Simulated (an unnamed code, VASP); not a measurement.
# One calculation of Al2Ru, two programs

```
Al Ru
1.0
     0.00000    3.81453    4.19360
     2.46033    0.00000    4.19360
     2.46033    3.81453    0.00000
Al Ru
4 2
Direct
  0.07890 0.42110 0.07890
  0.42110 0.07890 0.42110
  0.17110 0.82890 0.17110
  0.82890 0.17110 0.82890
  0.75000 0.75000 0.75000
  0.50000 0.50000 0.50000
```

Change from the starting cell: volume 13.119 Å^3 an atom, stretch along a over the lengths across it, relative to the relaxed cell 1.0947.

Alike in both runs: task single point; functional LDA; k mesh 10 × 10 × 10; occupations gaussian, width 0.03 eV; no spin polarisation.

```csv
,VASP,unnamed code
version,VASP 6.6.1,unnamed code
potentials or method,"VASP PAW LDA potentials, release 64 (Al, Ru_pv)","scalar-relativistic, plane waves, PAW"
plane-wave cutoff (eV),520,420
valence electrons in the cell,40,44
```

The unnamed code gave:

| Property | Result |
| --- | --- |
| gap on the k mesh at the Fermi level (eV) | 0.44 |
| least direct gap on the mesh (eV) | 1.20 |
| pressure (GPa) | 5.0 |
| traceless stress, the component that is largest in VASP (GPa) | -17.48 |
| rms of the force components (eV/Å) | 0.159 |

Task: What did VASP give for the same quantities?

Result: gap on the k mesh at the Fermi level (eV): 0.44; least direct gap on the mesh (eV): 1.20; pressure (GPa): 5.5; traceless stress, the component that is largest in VASP (GPa): -17.53; rms of the force components (eV/Å): 0.153.

The unnamed code warns that its potentials were made for another functional, while VASP's fit it. LDA's correlation is that of Perdew and Zunger in VASP and of Perdew and Wang (1992) in the unnamed code. Atom by atom the forces differ by 0.006 eV/Å (rms over components). VASP's potentials hold 40 valence electrons a cell and the unnamed code's 44, so a difference there can come from the potentials and not from the codes.

Cost of the runs:

|  | VASP | unnamed code |
| --- | --- | --- |
| wall time | not given | 11 s |
| run on | 1 core | 4 threads |
| processor | AMD EPYC 9R45 (Zen 5) | Arm Neoverse N1 |
| launch command | `mpirun -np 1 vasp_std > vasp.out` | `dft run input.yaml --threads 4 --pin off --max-ram 8192MiB --backend cpu --events-out ev --progress --plain --runs-dir out` |

Each time is that of a single run on a shared host, so it is rough. A time includes anything else that the run computed. The unnamed code was a development build.
